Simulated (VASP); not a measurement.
# GaN (m.b): single point with PBEsol+D4

GaN (m.b), a slab with vacuum:

```
Ga N
1.0
     3.15418    0.00000    0.00000
    -1.57709    2.73160    0.00000
     0.00000    0.00000   21.34000
Ga N
1 1
Direct
  0.33333 0.66667 0.64131
  0.00000 0.00000 0.64259
```

```
Program             : VASP 6.6.1
Task                : single point
Functional          : PBEsol
Dispersion          : D4
Potentials or basis : VASP PAW PBE potentials, release 64 (Ga_d, N)
Cutoff              : 520 eV
k mesh              : 12 × 12 × 1
Occupations         : gaussian, width 0.04 eV
Spin                : no spin polarisation
```

```yaml
Largest_force: 0.101 eV/Å
Band_gap_on_the_k_mesh: 2.49 eV, indirect (least direct gap 2.67 eV)
Dispersion_energy_per_atom: -0.077 eV
```

Forces in eV/Å, atoms in the order of the input:
```
Ga   0.000  0.000  0.101
N    0.000  0.000 -0.101
```

Levels at points of the mesh, in eV from the valence-band top:
| k point | band 6 | band 7 | band 8 | band 9 | band 10 | band 11 | band 12 | band 13 |
| --- | --- | --- | --- | --- | --- | --- | --- | --- |
| (0.00, 0.00, 0.00) | -12.31 | -2.77 | -0.18 | -0.18 | 2.49 | 4.93 | 5.25 | 5.72 |
| (0.50, 0.00, 0.00) | -11.12 | -6.26 | -2.12 | -0.37 | 4.83 | 5.57 | 8.51 | 9.51 |

It took 3.2 min on 1 thread of AMD EPYC 7R13 Processor (Zen 3), on a shared host, peak memory 0.26 GiB.

Caveat: the PAW data sets were made with another functional, which shifts forces and pressure a little.
